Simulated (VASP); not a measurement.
# CdTe (Cmcm) in VASP: single point with PBE

Aim: the single point of CdTe with PBE.

Program: VASP 6.6.1. These are calculated values, not measurements. Logs are shortened: lines on timing, memory, paths and dates and some standing lists are left out, and cuts for length are marked.

**1. The cell of the first run**

It takes space group Cmcm (No. 63, orthorhombic). The conventional cell has a = 6.131 Å, b = 6.189 Å, c = 6.273 Å, α = 90.00°, β = 90.00°, γ = 90.00°. Within 4.0 Å of Cd (site symmetry m2m) lie 6 Te at 3.03 to 3.16 Å. Within 4.0 Å of Te (site symmetry m2m) lie 6 Cd at 3.03 to 3.16 Å.

**2. Single point, PBE (zz strain of +3 %)**

Input file INCAR:

```
PREC = Accurate ; ENCUT = 520
EDIFF = 1E-6 ; ISMEAR = -1
SIGMA = 0.05 ; LREAL = F
LASPH = T ; NELM = 100
ALGO = Normal ; ISIF = 2
LWAVE = F ; LCHARG = T
GGA = PE ; LELF = T
LVHAR = T ; NBANDS = 26
```

Input file KPOINTS:

```
regular mesh
0
Gamma
  9 9 6
```

Input file POSCAR:

```
CdTe
1.0
    3.0652910000     -3.0946090000      0.0000000000
    3.0652910000      3.0946090000      0.0000000000
    0.0000000000      0.0000000000      6.2733715600
Cd Te
2 2
Direct
    0.2770300000      0.7229700000      0.7500000000
    0.7229700000      0.2770300000      0.2500000000
    0.7661370000      0.2338630000      0.7500000000
    0.2338630000      0.7661370000      0.2500000000
```

Potentials or basis: VASP PAW PBE potentials, release 64 (Cd, Te).

Started as:

```sh
$ cat potpaw_PBE.64/Cd/POTCAR potpaw_PBE.64/Te/POTCAR > POTCAR
$ mpirun -np 1 vasp_std > vasp.out
```

OUTCAR:

```text
PREC = Accurate
   ENCUT = 520
   EDIFF = 1E-6
   ISMEAR = -1
   LREAL = F
   LASPH = T
   NELM = 100
   ISIF = 2
   GGA = PE

 ion  position               nearest neighbor table
   1  0.277  0.723  0.750-   3 3.03   3 3.07   3 3.07   4 3.15   4 3.15   3 3.16
   2  0.723  0.277  0.250-   4 3.03   4 3.07   4 3.07   3 3.15   3 3.15   4 3.16
   3  0.766  0.234  0.750-   1 3.03   1 3.07   1 3.07   2 3.15   2 3.15   1 3.16
   4  0.234  0.766  0.250-   2 3.03   2 3.07   2 3.07   1 3.15   1 3.15   2 3.16

  LATTYP: Found a base centered orthorhombic cell.
 ALAT       =     6.1305820000
 B/A-ratio  =     1.0095645079
 C/A-ratio  =     1.0232913547

  Lattice vectors:

 A1 = (   3.0652910000,  -3.0946090000,   0.0000000000)
 A2 = (   3.0652910000,   3.0946090000,   0.0000000000)
 A3 = (   0.0000000000,   0.0000000000,   6.2733715600)

Analysis of symmetry for initial positions (statically):
=====================================================================
 Subroutine PRICEL returns:
 Original cell was already a primitive cell.

 Routine SETGRP: Setting up the symmetry group for a
 base centered orthorhombic supercell.

 Subroutine GETGRP returns: Found  8 space group operations
 (whereof  4 operations were pure point group operations)
 out of a pool of  8 trial point group operations.

The static configuration has the point symmetry C_2h.
 The point group associated with its full space group is D_2h.

Analysis of symmetry for dynamics (positions and initial velocities):
=====================================================================
 Subroutine PRICEL returns:
 Original cell was already a primitive cell.

 Routine SETGRP: Setting up the symmetry group for a
 base centered orthorhombic supercell.

 Subroutine GETGRP returns: Found  8 space group operations
 (whereof  4 operations were pure point group operations)
 out of a pool of  8 trial point group operations.

The dynamic configuration has the point symmetry C_2h.
 The point group associated with its full space group is D_2h.

 Subroutine INISYM returns: Found  8 space group operations
 (whereof  4 operations are pure point group operations),
 and found     1 'primitive' translations

----------------------------------------------------------------------------------------

                                     Primitive cell

  volume of cell :     119.0169

  direct lattice vectors                    reciprocal lattice vectors
     3.065291000 -3.094609000  0.000000000     0.163116650 -0.161571300  0.000000000
     3.065291000  3.094609000  0.000000000     0.163116650  0.161571300  0.000000000
     0.000000000  0.000000000  6.273371560     0.000000000  0.000000000  0.159403917

  length of vectors
     4.355756396  4.355756396  6.273371560     0.229591652  0.229591652  0.159403917

  position of ions in fractional coordinates (direct lattice)
     0.277030000  0.722970000  0.750000000
     0.722970000  0.277030000  0.250000000
     0.766137000  0.233863000  0.750000000
     0.233863000  0.766137000  0.250000000

  ion indices of the primitive-cell ions
   primitive index   ion index
                 1           1
                 2           2
                 3           3
                 4           4

----------------------------------------------------------------------------------------

 KPOINTS: regular mesh

Automatic generation of k-mesh.
 Grid dimensions read from file:
 generate k-points for:    9    9    6

 Generating k-lattice:

  Cartesian coordinates                     Fractional coordinates (reciprocal lattice)
     0.018124072 -0.017952367  0.000000000     0.111111111  0.000000000  0.000000000
     0.018124072  0.017952367  0.000000000     0.000000000  0.111111111  0.000000000
     0.000000000  0.000000000  0.026567320     0.000000000  0.000000000  0.166666667

  Length of vectors
     0.025510184  0.025510184  0.026567320

  Shift w.r.t. Gamma in fractional coordinates (k-lattice)
     0.000000000  0.000000000  0.000000000

 Subroutine IBZKPT returns following result:
 ===========================================

 Found    100 irreducible k-points:

 Following reciprocal coordinates:
            Coordinates               Weight
  0.000000  0.000000  0.000000      1.000000
  0.111111  0.000000  0.000000      4.000000
  0.222222 -0.000000  0.000000      4.000000
  0.333333  0.000000  0.000000      4.000000
  0.444444 -0.000000  0.000000      4.000000
  0.111111  0.111111  0.000000      2.000000
[... 16 lines left out ...]
 -0.333333  0.333333  0.000000      2.000000
  0.444444  0.444444  0.000000      2.000000
 [... further k-points ...]
   k-points           NKPTS =    100   k-points in BZ     NKDIM =    100   number of bands    NBANDS=     26
   number of dos      NEDOS =    301   number of ions     NIONS =      4
   total plane-waves  NPLWV =  49152
   dimension x,y,z NGX =    32 NGY =   32 NGZ =   48
   dimension x,y,z NGXF=    64 NGYF=   64 NGZF=   96
   ions per type =               2   2
   NGX,Y,Z   is equivalent  to a cutoff of  12.21, 12.21, 12.72 a.u.
   NGXF,Y,Z  is equivalent  to a cutoff of  24.43, 24.43, 25.44 a.u.
 SYSTEM =  unknown system
   PREC   = accura    normal or accurate (medium, high low for compatibility)
   ISTART =      0    job   : 0-new  1-cont  2-samecut
   ICHARG =      2    charge: 1-file 2-atom 10-const
   ISPIN  =      1    spin polarized calculation?
   LNONCOLLINEAR =      F non collinear calculations
   LSORBIT =      F    spin-orbit coupling
   LASPH  =      T    aspherical Exc in radial PAW
   ENCUT  =  520.0 eV  38.22 Ry    6.18 a.u.   8.10  8.10 11.66*2*pi/ulx,y,z
   NELM   =    100;   NELMIN=  2; NELMDL= -5     # of ELM steps
   EDIFF  = 0.1E-05   stopping-criterion for ELM
   LREAL  =      F    real-space projection
   EDIFFG = 0.1E-04   stopping-criterion for IOM
   NSW    =      0    number of steps for IOM
   IBRION =     -1    ionic relax: 0-MD 1-quasi-New 2-CG
   NFREE  =      0    steps in history (QN), initial steepest desc. (CG)
   ISIF   =      2    stress and relaxation
   ISYM   =      2    0-nonsym 1-usesym 2-fastsym
   POTIM  = 0.5000    time-step for ionic-motion
   TEBEG  =    0.0;   TEEND  =   0.0 temperature during run
   PSTRESS=    0.0 pullay stress
   NELECT =      36.0000    total number of electrons
   NUPDOWN=      -1.0000    fix difference up-down
   EMIN   =  10.00;   EMAX   =-10.00  energy-range for DOS
   EFERMI =   0.00;   METHOD = LEGACY
   ISMEAR =    -1;   SIGMA  =   0.05  broadening in eV -4-tet -1-fermi 0-gaus
   EFERMI_NEDOS =   21; number of points for ismear=-14 and -15
   IALGO  =     38    algorithm
   IMIX   =      4    mixing-type and parameters
     AMIX     =   0.40;   BMIX     =  1.00
     AMIX_MAG =   1.60;   BMIX_MAG =  1.00
  volume/ion in A,a.u.               =      29.75       200.79
  Fermi-wavevector in a.u.,A,eV,Ry     =   1.098937  2.076690 16.431249  1.207663
  Thomas-Fermi vector in A             =   2.235323
   LORBIT       =      0    0 simple, 1 ext, 2 COOP (PROOUT), +10 PAW based schemes
   GGA     = PE    functional components
   LHFCALC =     F    Hartree Fock is set to
   AEXX    =    0.0000 exact exchange contribution
   IVDW    =     0    specifies the selected vdW correction
   LEPSILON=     F    determine dielectric tensor
   LRPA    =     F    only Hartree local field effects (RPA)
 non-spin polarized calculation
  energy-cutoff  :      520.00
  volume of cell :      119.02
 maximum number of plane-waves:      3232
   NGX = 17   NGY = 17   NGZ = 23

 number of electron      36.0000006 magnetization

 Free energy of the ion-electron system (eV)
  ---------------------------------------------------
  ext. energy  EPLUGINS =         0.00000000
  ---------------------------------------------------
  free energy    TOTEN  =        -8.87538754 eV

  energy without entropy =       -8.85972268  energy(sigma->0) =       -8.86755511

 E-fermi :   3.4713     XC(G=0):  -9.5091

 val. band max:        3.4493528487   @ k =   0.2222   0.2222   0.3333
 cond. band min:       3.4922977738   @ k =   0.3333   0.0000   0.1667
 fundamental gap:      0.0429449251
 Fermi energy:         3.4713245158

 k-point     1 :       0.0000    0.0000    0.0000
  band No.  band energies     occupation
      1      -7.8324      2.00000
      2      -7.1004      2.00000
      3      -4.7434      2.00000
      4      -4.7255      2.00000
      5      -4.7031      2.00000
      6      -4.6942      2.00000
[... 18 lines left out ...]
     25      10.8130      0.00000
     26      11.2138      0.00000

 k-point     2 :       0.1111    0.0000    0.0000
  band No.  band energies     occupation
      1      -7.7706      2.00000
      2      -7.0690      2.00000
      3      -4.7404      2.00000
      4      -4.7364      2.00000
      5      -4.7172      2.00000
      6      -4.6984      2.00000
[... 18 lines left out ...]
     25      10.5953      0.00000
     26      11.1689      0.00000

 k-point     3 :       0.2222   -0.0000    0.0000
  band No.  band energies     occupation
      1      -7.5966      2.00000
      2      -6.9914      2.00000
      3      -4.7748      2.00000
      4      -4.7597      2.00000
      5      -4.7252      2.00000
      6      -4.7171      2.00000
[... 18 lines left out ...]
     25      10.5634      0.00000
     26      10.7898      0.00000

 k-point     4 :       0.3333    0.0000    0.0000
  band No.  band energies     occupation
      1      -7.3493      2.00000
      2      -6.9194      2.00000
      3      -4.8128      2.00000
      4      -4.8053      2.00000
      5      -4.7473      2.00000
      6      -4.7117      2.00000
[... 18 lines left out ...]
     25       9.4438      0.00000
     26      10.7797      0.00000
[... 496 lines left out ...]
      1      -7.1085      2.00000
      2      -7.0204      2.00000
      3      -4.7240      2.00000
      4      -4.7157      2.00000
      5      -4.7048      2.00000
      6      -4.6791      2.00000
[... 18 lines left out ...]
     25      11.7547      0.00000
     26      12.0938      0.00000

 k-point    23 :      -0.3333    0.3333    0.0000
  band No.  band energies     occupation
      1      -7.1886      2.00000
      2      -6.9779      2.00000
      3      -4.7400      2.00000
      4      -4.7168      2.00000
      5      -4.7035      2.00000
      6      -4.6756      2.00000
[... 18 lines left out ...]
     25      11.2572      0.00000
     26      11.4425      0.00000

 k-point    24 :       0.4444    0.4444    0.0000
  band No.  band energies     occupation
      1      -7.0836      2.00000
      2      -7.0630      2.00000
      3      -4.7328      2.00000
      4      -4.7253      2.00000
      5      -4.6770      2.00000
      6      -4.6621      2.00000
[... 18 lines left out ...]
     25      12.2780      0.00000
     26      12.4460      0.00000

 [... further k-points ...]

------------------------ aborting loop because EDIFF is reached ----------------------------------------

  FORCE on cell =-STRESS in cart. coord.  units (eV):
  Direction    XX          YY          ZZ          XY          YZ          ZX
  --------------------------------------------------------------------------------------
  -------------------------------------------------------------------------------------
  Total       -0.7348667     -0.8472639     -1.3990436      0.0000000      0.0000000      0.0000000
  in kB       -9.8926043    -11.4056698    -18.8335996      0.0000000      0.0000000      0.0000000
  external PRESSURE =     -13.3772913 kB  Pullay stress =       0.0000000 kB

 VOLUME and BASIS-vectors are now :
 -----------------------------------------------------------------------------
  energy-cutoff  :      520.00
  volume of cell :      119.02
      direct lattice vectors                 reciprocal lattice vectors
     3.065291000 -3.094609000  0.000000000     0.163116650 -0.161571300  0.000000000
     3.065291000  3.094609000  0.000000000     0.163116650  0.161571300  0.000000000
     0.000000000  0.000000000  6.273371560     0.000000000  0.000000000  0.159403917

 POSITION                                       TOTAL-FORCE (eV/Angst)
 -----------------------------------------------------------------------------------
      3.06529      1.38001      4.70503         0.000000      0.058803     -0.000000
      3.06529     -1.38001      1.56834         0.000000     -0.058803      0.000000
      3.06529     -1.64718      4.70503         0.000000      0.052133      0.000000
      3.06529      1.64718      1.56834         0.000000     -0.052133      0.000000
 -----------------------------------------------------------------------------------
    total drift:                                0.000000     -0.000000      0.000000

  FREE ENERGIE OF THE ION-ELECTRON SYSTEM (eV)
  ---------------------------------------------------
  free  energy   TOTEN  =        -8.8753875411 eV

  energy  without entropy=       -8.8597226752  energy(sigma->0) =       -8.86755511
```

Wall time 73 s (1 thread of Intel Xeon 6975P-C (Granite Rapids), shared host); peak memory 0.4 GiB.

Results:

| Quantity | Value |
| --- | --- |
| Free energy | -8.8754 eV |
| Pressure | -1.3 GPa |
| Largest force | 0.059 eV/Å |
| Band gap on the k mesh | zero (bands 18 and 19 overlap by 1.16 eV) |

Forces on the atoms (eV/Å):
```
Cd   0.000  0.059  0.000
Cd   0.000 -0.059  0.000
Te   0.000  0.052  0.000
Te   0.000 -0.052  0.000
```

Levels at points of the mesh, in eV from the Fermi level:
```csv
k point,band 16,band 17,band 18,band 19,band 20,band 21
"(0.00, 0.00, 0.00)",-1.15,-0.48,-0.38,-0.26,0.16,4.42
"(0.00, 0.00, 0.50)",-1.22,-1.17,-1.17,1.39,1.39,5.18
```

Caveat: the cell differs from its parent crystal (zz strain of +3 %); spin-orbit coupling is left out, which moves the levels of the heavy elements.

The gap in the log of VASP goes by the Fermi energy; the results here count the filled bands.